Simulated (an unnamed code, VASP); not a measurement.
**Two plane-wave programs on Sc3AlP**

```
CELL_PARAMETERS angstrom
4.85495 0.00000 0.00000
0.00000 4.85495 0.00000
0.00000 0.00000 4.85495
ATOMIC_POSITIONS crystal
Sc 0.00000 0.50000 0.50000
Sc 0.50000 0.00000 0.50000
Sc 0.50000 0.50000 0.00000
Al 0.00000 0.00000 0.00000
P 0.50000 0.50000 0.50000
```

Alike in both runs: task relaxation of cell and atoms; functional PBE; k mesh 8 × 8 × 8; occupations gaussian, width 0.1 eV; no spin polarisation.

|  | VASP | unnamed code |
| --- | --- | --- |
| version | VASP 6.6.1 | unnamed code |
| potentials or method | VASP PAW PBE potentials, release 64 (Sc_sv, Al, P) | scalar-relativistic, plane waves, PAW |
| plane-wave cutoff (eV) | 600 | 420 |
| valence electrons in the cell | 41 | 41 |

|  | VASP | unnamed code | unnamed code less VASP |
| --- | --- | --- | --- |
| gap on the k mesh at the Fermi level, each at its own relaxed structure (eV) | none | none | - |
| relaxed volume (Å³/atom) | 23.00 | 22.95 | -0.046 |
| relaxed length of the cell vector where the two differ most in proportion (Å) | 4.863 | 4.860 | -0.0032 |

A gap of «none» marks a metal or a gap that the smearing closes.

Run times:

- unnamed code: 24 s of wall time on 1 thread of an Intel Xeon Platinum 8259CL (Skylake/Cascade Lake), started by `dft run input.yaml --threads 1 --pin off --max-ram 2560MiB --backend cpu --events-out ev --progress --plain --runs-dir out`.

Each time is that of a single run on a shared host, so it is rough. The unnamed code's time covers its whole relaxation, of 3 steps. The unnamed code was a development build. These times show the scale of the cost.
